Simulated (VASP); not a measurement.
Crystal: KZnCl3.

```xyz
5
Lattice="4.9001 0.0000 0.0000 0.0000 4.9001 0.0000 0.0000 0.0000 4.9001" Properties=species:S:1:pos:R:3 pbc="T T T"
K     0.0000    0.0000    0.0000
Zn    2.4501    2.4501    2.4501
Cl    2.4501    2.4501    0.0000
Cl    2.4501    0.0000    2.4501
Cl    0.0000    2.4501    2.4501
```

Base run:

```yaml
Program: VASP 6.6.1
Functional: PBE
Potentials_or_basis: VASP PAW PBE potentials, release 64 (K_sv, Zn, Cl)
Cutoff: 500 eV
k_mesh: 6 × 6 × 6
Occupations: gaussian, width 0.01 eV
Spin: no spin polarisation
```

Its results: band gap on the k mesh 1.62 eV (least direct gap 2.12 eV); pressure 1.6 GPa.

Problem. The run is repeated on the same cell with these changes: functional from PBE to r2SCAN; cutoff from 500 eV to 550 eV; k mesh from 6 × 6 × 6 to 4 × 4 × 4. What comes out?

Solution. Band gap on the k mesh 2.27 eV (least direct gap 2.79 eV); pressure 0.1 GPa.

Several settings changed at once.

Caveats: the PAW data sets were made with another functional, which shifts forces and pressure a little (at least some runs).

A k mesh can miss the band edges.

Wall-clock times with 5 atoms in the input: PBE single point, 47 s; r2SCAN single point, 84 s. They ran on one MPI rank of Intel Xeon 8481C. Launch command: `mpirun -np 1 vasp_std > vasp.out`. This isn't a like-for-like benchmark. The hosts were shared with other jobs, which can slow a run.
